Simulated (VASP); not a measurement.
# NaOs (Pmmn) in VASP: single point with PBE

Aim: the single point of NaOs with PBE.

Everything below comes from runs of VASP 6.6.1. Logs are shortened: lines on timing, memory, paths and dates and some standing lists are left out, and cuts for length are marked.

## 1. The cell of the first run

Symmetry: Pmmn, No. 59, orthorhombic system. Conventional cell: a = 2.729 Å, b = 3.863 Å, c = 8.530 Å, α = 90.00°, β = 90.00°, γ = 90.00°. Na (site symmetry mm2) has 2 Na at 2.73 Å and 5 Os at 3.11 to 3.23 Å within 3.6 Å. Within 3.3 Å of Os (site symmetry mm2) lie 6 Os at 2.53 to 2.73 Å and 5 Na at 3.11 to 3.23 Å.

The cell was generated, and may not be a known phase.

## 2. Single point, PBE

File INCAR:

```
SYSTEM = NaOs
PREC = Accurate ; ENCUT = 600
EDIFF = 1E-6 ; ISMEAR = 0
SIGMA = 0.1 ; LREAL = .False.
LASPH = .True. ; NELM = 120
ALGO = Normal ; ISIF = 2
LWAVE = .False. ; LCHARG = .True.
GGA = PE ; LELF = .True.
LVHAR = .True. ; NBANDS = 23
GGA_COMPAT = .False.
```

File KPOINTS:

```
Automatic mesh
0
Gamma
  6 4 2
  0 0 0
```

File POSCAR:

```
NaOs
1.0
    2.7291589287      0.0000000000      0.0000000000
    0.0000000000      3.8633355490      0.0000000000
    0.0000000000      0.0000000000      8.5301213565
Na Os
2 2
Direct
    0.5000000000      0.0000000000      0.1892821532
    0.0000000000      0.5000000000      0.8107178468
    0.5000000000      0.0000000000      0.5534537223
    0.0000000000      0.5000000000      0.4465462777
```

Potentials or basis: VASP PAW PBE potentials, release 64 (Na_pv, Os).

Command:

```bash
$ cat potpaw_PBE.64/Na_pv/POTCAR potpaw_PBE.64/Os/POTCAR > POTCAR
$ mpirun -np 1 vasp_std > vasp.out
```

OUTCAR:

```text
SYSTEM = NaOs
   PREC = Accurate
   ENCUT = 600
   EDIFF = 1E-6
   ISMEAR = 0
   LREAL = .False.
   LASPH = .True.
   NELM = 120
   ISIF = 2
   GGA = PE

 ion  position               nearest neighbor table
   1  0.500  0.000  0.189-
   2  0.000  0.500  0.811-
   3  0.500  0.000  0.553-   4 2.53   4 2.53   4 2.53   4 2.53
   4  0.000  0.500  0.447-   3 2.53   3 2.53   3 2.53   3 2.53

  LATTYP: Found a simple orthorhombic cell.
 ALAT       =     2.7291589287
 B/A-ratio  =     1.4155773445
 C/A-ratio  =     3.1255495115

  Lattice vectors:

 A1 = (   2.7291589287,   0.0000000000,   0.0000000000)
 A2 = (   0.0000000000,   3.8633355490,   0.0000000000)
 A3 = (   0.0000000000,   0.0000000000,   8.5301213565)

Analysis of symmetry for initial positions (statically):
=====================================================================
 Subroutine PRICEL returns:
 Original cell was already a primitive cell.

 Routine SETGRP: Setting up the symmetry group for a
 simple orthorhombic supercell.

 Subroutine GETGRP returns: Found  8 space group operations
 (whereof  4 operations were pure point group operations)
 out of a pool of  8 trial point group operations.

The static configuration has the point symmetry C_2v.
 The point group associated with its full space group is D_2h.

Analysis of symmetry for dynamics (positions and initial velocities):
=====================================================================
 Subroutine PRICEL returns:
 Original cell was already a primitive cell.

 Routine SETGRP: Setting up the symmetry group for a
 simple orthorhombic supercell.

 Subroutine GETGRP returns: Found  8 space group operations
 (whereof  4 operations were pure point group operations)
 out of a pool of  8 trial point group operations.

The dynamic configuration has the point symmetry C_2v.
 The point group associated with its full space group is D_2h.

 Subroutine INISYM returns: Found  8 space group operations
 (whereof  4 operations are pure point group operations),
 and found     1 'primitive' translations

----------------------------------------------------------------------------------------

                                     Primitive cell

  volume of cell :      89.9387

  direct lattice vectors                    reciprocal lattice vectors
     2.729158929  0.000000000  0.000000000     0.366413253  0.000000000  0.000000000
     0.000000000  3.863335549  0.000000000     0.000000000  0.258843682  0.000000000
     0.000000000  0.000000000  8.530121357     0.000000000  0.000000000  0.117231626

  length of vectors
     2.729158929  3.863335549  8.530121357     0.366413253  0.258843682  0.117231626

  position of ions in fractional coordinates (direct lattice)
     0.500000000  0.000000000  0.189282153
     0.000000000  0.500000000  0.810717847
     0.500000000  0.000000000  0.553453722
     0.000000000  0.500000000  0.446546278

  ion indices of the primitive-cell ions
   primitive index   ion index
                 1           1
                 2           2
                 3           3
                 4           4

----------------------------------------------------------------------------------------

 KPOINTS: Automatic mesh

Automatic generation of k-mesh.
 Grid dimensions read from file:
 generate k-points for:    6    4    2

 Generating k-lattice:

  Cartesian coordinates                     Fractional coordinates (reciprocal lattice)
     0.061068875  0.000000000  0.000000000     0.166666667  0.000000000  0.000000000
     0.000000000  0.064710921  0.000000000     0.000000000  0.250000000  0.000000000
     0.000000000  0.000000000  0.058615813     0.000000000  0.000000000  0.500000000

  Length of vectors
     0.061068875  0.064710921  0.058615813

  Shift w.r.t. Gamma in fractional coordinates (k-lattice)
     0.000000000  0.000000000  0.000000000

 Subroutine IBZKPT returns following result:
 ===========================================

 Found     24 irreducible k-points:

 Following reciprocal coordinates:
            Coordinates               Weight
  0.000000  0.000000  0.000000      1.000000
  0.166667  0.000000  0.000000      2.000000
  0.333333  0.000000  0.000000      2.000000
  0.500000  0.000000  0.000000      1.000000
  0.000000  0.250000  0.000000      2.000000
  0.166667  0.250000  0.000000      4.000000
[... 16 lines left out ...]
  0.333333  0.500000  0.500000      2.000000
  0.500000  0.500000  0.500000      1.000000
   k-points           NKPTS =     24   k-points in BZ     NKDIM =     24   number of bands    NBANDS=     23
   number of dos      NEDOS =    301   number of ions     NIONS =      4
   total plane-waves  NPLWV =  53760
   dimension x,y,z NGX =    24 NGY =   32 NGZ =   70
   dimension x,y,z NGXF=    48 NGYF=   64 NGZF=  140
   ions per type =               2   2
   NGX,Y,Z   is equivalent  to a cutoff of  14.62, 13.77, 13.64 a.u.
   NGXF,Y,Z  is equivalent  to a cutoff of  29.24, 27.54, 27.28 a.u.
 SYSTEM =  NaOs
   PREC   = accura    normal or accurate (medium, high low for compatibility)
   ISTART =      0    job   : 0-new  1-cont  2-samecut
   ICHARG =      2    charge: 1-file 2-atom 10-const
   ISPIN  =      1    spin polarized calculation?
   LNONCOLLINEAR =      F non collinear calculations
   LSORBIT =      F    spin-orbit coupling
   LASPH  =      T    aspherical Exc in radial PAW
   ENCUT  =  600.0 eV  44.10 Ry    6.64 a.u.   5.45  7.72 17.04*2*pi/ulx,y,z
   NELM   =    120;   NELMIN=  2; NELMDL= -5     # of ELM steps
   EDIFF  = 0.1E-05   stopping-criterion for ELM
   LREAL  =      F    real-space projection
   EDIFFG = 0.1E-04   stopping-criterion for IOM
   NSW    =      0    number of steps for IOM
   IBRION =     -1    ionic relax: 0-MD 1-quasi-New 2-CG
   NFREE  =      0    steps in history (QN), initial steepest desc. (CG)
   ISIF   =      2    stress and relaxation
   ISYM   =      2    0-nonsym 1-usesym 2-fastsym
   POTIM  = 0.5000    time-step for ionic-motion
   TEBEG  =    0.0;   TEEND  =   0.0 temperature during run
   PSTRESS=    0.0 pullay stress
   NELECT =      30.0000    total number of electrons
   NUPDOWN=      -1.0000    fix difference up-down
   EMIN   =  10.00;   EMAX   =-10.00  energy-range for DOS
   EFERMI =   0.00;   METHOD = LEGACY
   ISMEAR =     0;   SIGMA  =   0.10  broadening in eV -4-tet -1-fermi 0-gaus
   EFERMI_NEDOS =   21; number of points for ismear=-14 and -15
   IALGO  =     38    algorithm
   IMIX   =      4    mixing-type and parameters
     AMIX     =   0.40;   BMIX     =  1.00
     AMIX_MAG =   1.60;   BMIX_MAG =  1.00
  volume/ion in A,a.u.               =      22.48       151.73
  Fermi-wavevector in a.u.,A,eV,Ry     =   1.135359  2.145517 17.538446  1.289039
  Thomas-Fermi vector in A             =   2.272063
   LORBIT       =      0    0 simple, 1 ext, 2 COOP (PROOUT), +10 PAW based schemes
   GGA     = PE    functional components
   LHFCALC =     F    Hartree Fock is set to
   AEXX    =    0.0000 exact exchange contribution
   IVDW    =     0    specifies the selected vdW correction
   LEPSILON=     F    determine dielectric tensor
   LRPA    =     F    only Hartree local field effects (RPA)
 non-spin polarized calculation
 Gauss-broadening in eV      SIGMA  =   0.10
  energy-cutoff  :      600.00
  volume of cell :       89.94
 maximum number of plane-waves:      3043
 NGX is ok and might be reduce to    24

 number of electron      30.0000006 magnetization

 Free energy of the ion-electron system (eV)
  ---------------------------------------------------
  ext. energy  EPLUGINS =         0.00000000
  ---------------------------------------------------
  free energy    TOTEN  =       -23.20658902 eV

  energy without entropy =      -23.19569838  energy(sigma->0) =      -23.20114370

 E-fermi :   2.9813     XC(G=0):  -9.2974

 val. band max:        2.9528605830   @ k =   0.0000   0.2500   0.0000
 cond. band min:       3.0373165228   @ k =   0.3333   0.2500   0.5000
 fundamental gap:      0.0844559398
 Fermi energy:         2.9813216049

 k-point     1 :       0.0000    0.0000    0.0000
  band No.  band energies     occupation
      1     -21.4318      2.00000
      2     -21.4186      2.00000
      3     -21.3997      2.00000
      4     -21.3967      2.00000
      5     -21.3695      2.00000
      6     -21.3688      2.00000
[... 15 lines left out ...]
     22       8.9407      0.00000
     23      10.5639      0.00000

 k-point     2 :       0.1667    0.0000    0.0000
  band No.  band energies     occupation
      1     -21.4509      2.00000
      2     -21.4504      2.00000
      3     -21.4199      2.00000
      4     -21.4086      2.00000
      5     -21.3894      2.00000
      6     -21.3868      2.00000
[... 15 lines left out ...]
     22       9.9354      0.00000
     23      10.9647      0.00000

 k-point     3 :       0.3333    0.0000    0.0000
  band No.  band energies     occupation
      1     -21.6108      2.00000
      2     -21.6107      2.00000
      3     -21.3958      2.00000
      4     -21.3894      2.00000
      5     -21.3686      2.00000
      6     -21.3672      2.00000
[... 15 lines left out ...]
     22       9.9708      0.00000
     23      10.8943      0.00000
[... 495 lines left out ...]
 k-point    23 :       0.3333    0.5000    0.5000
  band No.  band energies     occupation
      1     -21.6090      2.00000
      2     -21.6090      2.00000
      3     -21.3918      2.00000
      4     -21.3918      2.00000
      5     -21.3803      2.00000
      6     -21.3803      2.00000
[... 15 lines left out ...]
     22       9.0633      0.00000
     23       9.8747      0.00000

 k-point    24 :       0.5000    0.5000    0.5000
  band No.  band energies     occupation
      1     -21.6874      2.00000
      2     -21.6874      2.00000
      3     -21.3806      2.00000
      4     -21.3806      2.00000
      5     -21.3697      2.00000
      6     -21.3697      2.00000
[... 15 lines left out ...]
     22       7.8159      0.00000
     23      10.3781      0.00000

------------------------ aborting loop because EDIFF is reached ----------------------------------------

  FORCE on cell =-STRESS in cart. coord.  units (eV):
  Direction    XX          YY          ZZ          XY          YZ          ZX
  --------------------------------------------------------------------------------------
  -------------------------------------------------------------------------------------
  Total       -0.0601984     -0.1070536      0.1033099      0.0000000      0.0000000      0.0000000
  in kB       -1.0723801     -1.9070642      1.8403744      0.0000000      0.0000000      0.0000000
  external PRESSURE =      -0.3796900 kB  Pullay stress =       0.0000000 kB

 VOLUME and BASIS-vectors are now :
 -----------------------------------------------------------------------------
  energy-cutoff  :      600.00
  volume of cell :       89.94
      direct lattice vectors                 reciprocal lattice vectors
     2.729158929  0.000000000  0.000000000     0.366413253  0.000000000  0.000000000
     0.000000000  3.863335549  0.000000000     0.000000000  0.258843682  0.000000000
     0.000000000  0.000000000  8.530121357     0.000000000  0.000000000  0.117231626

 POSITION                                       TOTAL-FORCE (eV/Angst)
 -----------------------------------------------------------------------------------
      1.36458      0.00000      1.61460         0.000000      0.000000      0.003466
      0.00000      1.93167      6.91552         0.000000      0.000000     -0.003466
      1.36458      0.00000      4.72103         0.000000      0.000000     -0.040454
      0.00000      1.93167      3.80909         0.000000      0.000000      0.040454
 -----------------------------------------------------------------------------------
    total drift:                                0.000000      0.000000      0.000000

  FREE ENERGIE OF THE ION-ELECTRON SYSTEM (eV)
  ---------------------------------------------------
  free  energy   TOTEN  =       -23.2065890167 eV

  energy  without entropy=      -23.1956983780  energy(sigma->0) =      -23.20114370
```

It took 63 s on 1 thread of Intel Xeon 8481C, shared host; peak memory 0.24 GiB.

What came out:

* Free energy: -23.2066 eV
* Pressure: 0.0 GPa
* Largest force: 0.040 eV/Å
* Band gap on the k mesh: zero (bands 15 and 16 overlap by 2.68 eV)

Forces on the atoms (eV/Å):
```
Na   0.000  0.000  0.003
Na   0.000  0.000 -0.003
Os   0.000  0.000 -0.040
Os   0.000  0.000  0.040
```

Caveat: the k points lie up to 0.41 Å⁻¹ apart, too coarse for converged energies and pressures of a metal; spin-orbit coupling is left out, which moves the levels of the heavy elements.

The gap in the log of VASP goes by the Fermi energy; the results here count the filled bands.